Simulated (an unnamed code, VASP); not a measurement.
## Mg2Si3: VASP beside the unnamed code

```
Mg Si
1.0
     3.68371    0.00000    0.00000
    -1.84185    3.19019    0.00000
     0.00000    0.00000    8.52621
Mg Si
2 3
Direct
  0.33333 0.66667 0.21296
  0.66667 0.33333 0.78704
  0.00000 0.00000 0.00000
  0.33333 0.66667 0.55820
  0.66667 0.33333 0.44180
```

Alike in both runs: functional PBE; k mesh 12 × 12 × 8; occupations gaussian, width 0.1 eV; no spin polarisation.

The unnamed code relaxed the structure, and its values are those at the end. VASP's run is a single point on that final structure, the one shown.

|  | VASP | unnamed code |
| --- | --- | --- |
| version | VASP 6.6.1 | unnamed code |
| potentials or method | VASP PAW PBE potentials, release 64 (Mg, Si) | scalar-relativistic, plane waves, PAW |
| plane-wave cutoff (eV) | 520 | 420 |
| valence electrons in the cell | 16 | 32 |

|  | VASP | unnamed code | unnamed code less VASP |
| --- | --- | --- | --- |
| gap on the k mesh at the Fermi level (eV) | none | none | - |
| pressure (GPa) | -0.1 | 0.0 | +0.14 |
| rms of the force components (eV/Å) | 0.003 | 0.000 | -0.0029 |

A gap of «none» marks a metal or a gap that the smearing closes. VASP's potentials hold 16 valence electrons a cell and the unnamed code's 32, so a difference there can come from the potentials and not from the codes.

Cost of the runs:

|  | VASP | unnamed code |
| --- | --- | --- |
| wall time | not given | 6.6 min |
| run on | 1 core | 1 thread |
| processor | Intel Xeon 8259CL | Arm Neoverse V1 |
| launch command | `mpirun -np 1 vasp_std > vasp.out` | `dft run input.yaml --threads 1 --pin off --max-ram 2560MiB --backend cpu --events-out ev --progress --plain --runs-dir out` |

Each time is that of a single run on a shared host, so it is rough. The unnamed code's time covers its whole relaxation, of 23 steps. The unnamed code was a development build.
